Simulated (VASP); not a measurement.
Lu, 1 atom in the cell. Symmetry: Fm-3m, No. 225, cubic system. Conventional cell: a = 4.915 Å, b = 4.915 Å, c = 4.915 Å, α = 90.00°, β = 90.00°, γ = 90.00°. Within 4.6 Å of Lu (site symmetry m-3m) lie 12 Lu at 3.48 Å. This isn't the form of Lu at room conditions, which is hcp.

```yaml
Program: VASP 6.6.1
Task: single point
Functional: PBE
Potentials_or_basis: VASP PAW PBE potentials, release 64 (Lu)
Cutoff: 600 eV
k_mesh: 14 × 14 × 14
Occupations: gaussian, width 0.05 eV
Spin: no spin polarisation
Dipole_correction: no
Further_INCAR_settings: ALGO = Normal; EDIFF = 1e-06; NBANDS = 18
```

Potentials or basis: VASP PAW PBE potentials, release 64 (Lu).

Command:

```sh
$ cat potpaw_PBE.64/Lu/POTCAR > POTCAR
$ mpirun -np 1 vasp_std > vasp.out
```

Hardware: 1 thread of Intel Xeon 8481C, with other jobs on the host.

Task: How long does it take, and how much memory?

Result: Run time: 58 s on 1 thread of Intel Xeon 8481C, with other jobs on the host, peak memory 0.22 GiB. Counts: scf iterations 11, k points 104.
